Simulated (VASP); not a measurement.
# Cl2 in VASP: relaxation of the atoms with PBEsol

Aim: the relaxation of the atoms of Cl2 with PBEsol.

Program: VASP 6.6.1. These are calculated values, not measurements. Logs are shortened: lines on timing, memory, paths and dates and some standing lists are left out, and cuts for length are marked.

## Step 1: The cell of the first run

The cell holds a molecule in a box, 2 atoms: a = 10.000 Å, b = 10.500 Å, c = 11.000 Å, α = 90.00°, β = 90.00°, γ = 90.00°.

## Step 2: Relaxation of the atoms, PBEsol

Input file INCAR:

```
SYSTEM = Cl
  PREC = Accurate
  ENCUT = 450
  EDIFF = 1E-7
  ISMEAR = 0
  SIGMA = 0.01
  LREAL = .FALSE.
  LASPH = .TRUE.
  NELM = 120
  ALGO = Normal
  ISIF = 2
  LWAVE = .FALSE.
  LCHARG = .FALSE.
  GGA = PS
  IBRION = 2
  NSW = 80
  EDIFFG = -0.004
  GGA_COMPAT = .FALSE.
  NELMIN = 4
  NELMDL = -8
```

Input file KPOINTS:

```
Automatic mesh
0
G
  1 1 1
  0 0 0
```

Input file POSCAR:

```
Cl
1.0
   10.0000000000      0.0000000000      0.0000000000
    0.0000000000     10.5000000000      0.0000000000
    0.0000000000      0.0000000000     11.0000000000
Cl
2
Direct
    0.5000000000      0.5000000000      0.4095454545
    0.5000000000      0.5000000000      0.5904545455
```

Potentials or basis: VASP PAW PBE potentials, release 64 (Cl).

Launch:

```sh
> cat potpaw_PBE.64/Cl/POTCAR > POTCAR
> mpirun -np 1 vasp_gam > vasp.out
```

OUTCAR:

```text
SYSTEM = Cl
   PREC = Accurate
   ENCUT = 450
   EDIFF = 1E-7
   ISMEAR = 0
   LREAL = .FALSE.
   LASPH = .TRUE.
   NELM = 120
   ISIF = 2
   GGA = PS
   IBRION = 2
   NSW = 80
   EDIFFG = -0.004
   NELMIN = 4
   NELMDL = -8

 ion  position               nearest neighbor table
   1  0.500  0.500  0.410-   2 1.99
   2  0.500  0.500  0.590-   1 1.99

  LATTYP: Found a simple orthorhombic cell.
 ALAT       =    10.0000000000
 B/A-ratio  =     1.0500000000
 C/A-ratio  =     1.1000000000

  Lattice vectors:

 A1 = (  10.0000000000,   0.0000000000,   0.0000000000)
 A2 = (   0.0000000000,  10.5000000000,   0.0000000000)
 A3 = (   0.0000000000,   0.0000000000,  11.0000000000)

Analysis of symmetry for initial positions (statically):
=====================================================================
 Subroutine PRICEL returns:
 Original cell was already a primitive cell.

 Routine SETGRP: Setting up the symmetry group for a
 simple orthorhombic supercell.

 Subroutine GETGRP returns: Found  8 space group operations
 (whereof  8 operations were pure point group operations)
 out of a pool of  8 trial point group operations.

The static configuration has the point symmetry D_2h.

Analysis of symmetry for dynamics (positions and initial velocities):
=====================================================================
 Subroutine PRICEL returns:
 Original cell was already a primitive cell.

 Routine SETGRP: Setting up the symmetry group for a
 simple orthorhombic supercell.

 Subroutine GETGRP returns: Found  8 space group operations
 (whereof  8 operations were pure point group operations)
 out of a pool of  8 trial point group operations.

The dynamic configuration has the point symmetry D_2h.

 Subroutine INISYM returns: Found  8 space group operations
 (whereof  8 operations are pure point group operations),
 and found     1 'primitive' translations

----------------------------------------------------------------------------------------

                                     Primitive cell

  volume of cell :    1155.0000

  direct lattice vectors                    reciprocal lattice vectors
    10.000000000  0.000000000  0.000000000     0.100000000  0.000000000  0.000000000
     0.000000000 10.500000000  0.000000000     0.000000000  0.095238095  0.000000000
     0.000000000  0.000000000 11.000000000     0.000000000  0.000000000  0.090909091

  length of vectors
    10.000000000 10.500000000 11.000000000     0.100000000  0.095238095  0.090909091

  position of ions in fractional coordinates (direct lattice)
     0.500000000  0.500000000  0.409545454
     0.500000000  0.500000000  0.590454546

  ion indices of the primitive-cell ions
   primitive index   ion index
                 1           1
                 2           2

----------------------------------------------------------------------------------------

 KPOINTS: Automatic mesh

Automatic generation of k-mesh.
 Grid dimensions read from file:
 generate k-points for:    1    1    1

 Generating k-lattice:

  Cartesian coordinates                     Fractional coordinates (reciprocal lattice)
     0.100000000  0.000000000  0.000000000     1.000000000  0.000000000  0.000000000
     0.000000000  0.095238095  0.000000000     0.000000000  1.000000000  0.000000000
     0.000000000  0.000000000  0.090909091     0.000000000  0.000000000  1.000000000

  Length of vectors
     0.100000000  0.095238095  0.090909091

  Shift w.r.t. Gamma in fractional coordinates (k-lattice)
     0.000000000  0.000000000  0.000000000

 Subroutine IBZKPT returns following result:
 ===========================================

 Found      1 irreducible k-points:

 Following reciprocal coordinates:
            Coordinates               Weight
  0.000000  0.000000  0.000000      1.000000
   k-points           NKPTS =      1   k-points in BZ     NKDIM =      1   number of bands    NBANDS=     11
   number of dos      NEDOS =    301   number of ions     NIONS =      2
   total plane-waves  NPLWV = 448000
   dimension x,y,z NGX =    70 NGY =   80 NGZ =   80
   dimension x,y,z NGXF=   140 NGYF=  160 NGZF=  160
   ions per type =               2
   NGX,Y,Z   is equivalent  to a cutoff of  11.64, 12.67, 12.09 a.u.
   NGXF,Y,Z  is equivalent  to a cutoff of  23.27, 25.33, 24.18 a.u.
 SYSTEM =  Cl
   PREC   = accura    normal or accurate (medium, high low for compatibility)
   ISTART =      0    job   : 0-new  1-cont  2-samecut
   ICHARG =      2    charge: 1-file 2-atom 10-const
   ISPIN  =      1    spin polarized calculation?
   LNONCOLLINEAR =      F non collinear calculations
   LSORBIT =      F    spin-orbit coupling
   LASPH  =      T    aspherical Exc in radial PAW
   ENCUT  =  450.0 eV  33.07 Ry    5.75 a.u.  17.30 18.16 19.03*2*pi/ulx,y,z
   NELM   =    120;   NELMIN=  4; NELMDL= -8     # of ELM steps
   EDIFF  = 0.1E-06   stopping-criterion for ELM
   LREAL  =      F    real-space projection
   EDIFFG = -.4E-02   stopping-criterion for IOM
   NSW    =     80    number of steps for IOM
   IBRION =      2    ionic relax: 0-MD 1-quasi-New 2-CG
   NFREE  =      1    steps in history (QN), initial steepest desc. (CG)
   ISIF   =      2    stress and relaxation
   ISYM   =      2    0-nonsym 1-usesym 2-fastsym
   POTIM  = 0.5000    time-step for ionic-motion
   TEBEG  =    0.0;   TEEND  =   0.0 temperature during run
   PSTRESS=    0.0 pullay stress
   NELECT =      14.0000    total number of electrons
   NUPDOWN=      -1.0000    fix difference up-down
   EMIN   =  10.00;   EMAX   =-10.00  energy-range for DOS
   EFERMI =   0.00;   METHOD = LEGACY
   ISMEAR =     0;   SIGMA  =   0.01  broadening in eV -4-tet -1-fermi 0-gaus
   EFERMI_NEDOS =   21; number of points for ismear=-14 and -15
   IALGO  =     38    algorithm
   IMIX   =      4    mixing-type and parameters
     AMIX     =   0.40;   BMIX     =  1.00
     AMIX_MAG =   1.60;   BMIX_MAG =  1.00
  volume/ion in A,a.u.               =     577.50      3897.16
  Fermi-wavevector in a.u.,A,eV,Ry     =   0.376060  0.710650  1.924149  0.141421
  Thomas-Fermi vector in A             =   1.307622
   LORBIT       =      0    0 simple, 1 ext, 2 COOP (PROOUT), +10 PAW based schemes
   GGA     = PS    functional components
   LHFCALC =     F    Hartree Fock is set to
   AEXX    =    0.0000 exact exchange contribution
   IVDW    =     0    specifies the selected vdW correction
   LEPSILON=     F    determine dielectric tensor
   LRPA    =     F    only Hartree local field effects (RPA)
 conjugate gradient relaxation of ions
 non-spin polarized calculation
 Gauss-broadening in eV      SIGMA  =   0.01
  energy-cutoff  :      450.00
  volume of cell :     1155.00
 maximum number of plane-waves:     12503
 NGX is ok and might be reduce to    70

--------------------------------------- Ionic step        1  -------------------------------------------

 number of electron      13.9999990 magnetization

 Free energy of the ion-electron system (eV)
  ---------------------------------------------------
  ext. energy  EPLUGINS =         0.00000000
  ---------------------------------------------------
  free energy    TOTEN  =        -3.84350592 eV

  energy without entropy =       -3.84350592  energy(sigma->0) =       -3.84350592

------------------------ aborting loop because EDIFF is reached ----------------------------------------

  FORCE on cell =-STRESS in cart. coord.  units (eV):
  Direction    XX          YY          ZZ          XY          YZ          ZX
  --------------------------------------------------------------------------------------
  -------------------------------------------------------------------------------------
  Total       -0.0303717     -0.0314962     -0.4173498      0.0000000      0.0000000      0.0000000
  in kB       -0.0421306     -0.0436905     -0.5789336      0.0000000      0.0000000      0.0000000
  external PRESSURE =      -0.2215849 kB  Pullay stress =       0.0000000 kB

 VOLUME and BASIS-vectors are now :
 -----------------------------------------------------------------------------
  energy-cutoff  :      450.00
  volume of cell :     1155.00
      direct lattice vectors                 reciprocal lattice vectors
    10.000000000  0.000000000  0.000000000     0.100000000  0.000000000  0.000000000
     0.000000000 10.500000000  0.000000000     0.000000000  0.095238095  0.000000000
     0.000000000  0.000000000 11.000000000     0.000000000  0.000000000  0.090909091
[... 37 lines left out ...]
 POSITION                                       TOTAL-FORCE (eV/Angst)
 -----------------------------------------------------------------------------------
      5.00000      5.25000      4.51433         0.000000      0.000000     -0.178393
      5.00000      5.25000      6.48567         0.000000      0.000000      0.178393
 -----------------------------------------------------------------------------------
    total drift:                                0.000000      0.000000     -0.000000

  FREE ENERGIE OF THE ION-ELECTRON SYSTEM (eV)
  ---------------------------------------------------
  free  energy   TOTEN  =        -3.8436999340 eV

  energy  without entropy=       -3.8436999340  energy(sigma->0) =       -3.84369993

--------------------------------------- Ionic step        3  -------------------------------------------

 number of electron      13.9999990 magnetization

 Free energy of the ion-electron system (eV)
  ---------------------------------------------------
  ext. energy  EPLUGINS =         0.00000000
  ---------------------------------------------------
  free energy    TOTEN  =        -3.84447279 eV

  energy without entropy =       -3.84447279  energy(sigma->0) =       -3.84447279

 E-fermi :  -6.8115     XC(G=0):  -0.7978

 val. band max:       -6.9164932335   @ k =   0.0000   0.0000   0.0000
 cond. band min:      -3.7999228352   @ k =   0.0000   0.0000   0.0000
 fundamental gap:      3.1165703983
 Fermi energy:        -6.8114585534

 k-point     1 :       0.0000    0.0000    0.0000
  band No.  band energies     occupation
      1     -23.2793      2.00000
      2     -18.8720      2.00000
      3     -11.6750      2.00000
      4      -9.6775      2.00000
      5      -9.6774      2.00000
      6      -6.9165      2.00000
      7      -6.9165      2.00000
      8      -3.7999      0.00000
      9      -0.2559      0.00000
     10       0.9321      0.00000
     11       1.0484      0.00000

------------------------ aborting loop because EDIFF is reached ----------------------------------------

  FORCE on cell =-STRESS in cart. coord.  units (eV):
  Direction    XX          YY          ZZ          XY          YZ          ZX
  --------------------------------------------------------------------------------------
  -------------------------------------------------------------------------------------
  Total       -0.0303471     -0.0314814     -0.0312886      0.0000000      0.0000000      0.0000000
  in kB       -0.0420964     -0.0436699     -0.0434025      0.0000000      0.0000000      0.0000000
  external PRESSURE =      -0.0430563 kB  Pullay stress =       0.0000000 kB
[... 10 lines left out ...]
 POSITION                                       TOTAL-FORCE (eV/Angst)
 -----------------------------------------------------------------------------------
      5.00000      5.25000      4.50996         0.000000      0.000000     -0.000318
      5.00000      5.25000      6.49004         0.000000      0.000000      0.000318
 -----------------------------------------------------------------------------------
    total drift:                               -0.000000      0.000000     -0.000000

  FREE ENERGIE OF THE ION-ELECTRON SYSTEM (eV)
  ---------------------------------------------------
  free  energy   TOTEN  =        -3.8444727935 eV

  energy  without entropy=       -3.8444727935  energy(sigma->0) =       -3.84447279

 reached required accuracy - stopping structural energy minimisation
```

It took 3.8 min on 1 thread of Intel Xeon 8481C, shared host; peak memory 0.86 GiB.

Results:

```
Free energy                     : -3.8445 eV
Energy gained by relaxing       : 0.5 meV/atom
Ionic steps                     : 3
Gap between the frontier levels : 3.12 eV
```

Step by step:
```
step  energy change (eV)  largest force (eV/Å)  pressure (GPa)
   1              0.0000                0.1933           -0.02
   2             -0.0002                0.1784            0.01
   3             -0.0010                0.0003            0.00
```

Final structure:
```yaml
crystal:
  lattice:
    - [10.00000, 0.00000, 0.00000]
    - [0.00000, 10.50000, 0.00000]
    - [0.00000, 0.00000, 11.00000]
  atoms:
    - { symbol: Cl, position: [0.50000, 0.50000, 0.41000] }
    - { symbol: Cl, position: [0.50000, 0.50000, 0.59000] }
```

Caveat: the PAW data sets were made with another functional, which shifts forces and pressure a little.
